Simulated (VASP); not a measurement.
Here is a VASP 6.6.1 calculation.

File INCAR:

```
  ALGO = Normal
  DIPOL = 0.5 0.5 0.622
  EDIFF = 1E-6
  ENCUT = 400
  GGA = PE
  GGA_COMPAT = F
  IDIPOL = 3
  ISIF = 2
  ISMEAR = 0
  LASPH = T
  LCHARG = F
  LDIPOL = T
  LREAL = F
  LWAVE = F
  NBANDS = 19
  NELM = 120
  NELMDL = -8
  PREC = Accurate
  SIGMA = 0.04
```

File KPOINTS:

```
k-points
0
Gamma
  12 12 1
```

Contents of POSCAR:

```
ZrS2
1.0
    3.6412541697      0.0000000000      0.0000000000
   -1.8206270848      3.1534186126      0.0000000000
    0.0000000000      0.0000000000     23.9800000000
S Zr
2 1
Direct
    0.3333333333      0.6666666667      0.5608728331
    0.6666666667      0.3333333333      0.6826561040
    0.0000000000      0.0000000000      0.6217575492
```

Potentials or basis: VASP PAW PBE potentials, release 64 (S, Zr_sv).

Run with:

```sh
$ cat potpaw_PBE.64/S/POTCAR potpaw_PBE.64/Zr_sv/POTCAR > POTCAR
$ mpirun -np 1 vasp_std > vasp.out
```

Task: What does it give for the band gap on the k mesh?

Result: 1.08 eV (least direct gap 1.68 eV).

Task: What does it give for the largest force?

Result: 0.108 eV/Å.

Forces on the atoms (eV/Å):
```
S    0.000  0.000 -0.108
S    0.000  0.000  0.105
Zr   0.000  0.000  0.003
```

The PBE single point behind this (3 atoms in its input) took 81 s of wall time on one MPI rank of Intel Xeon 8481C. The host was shared with other jobs.
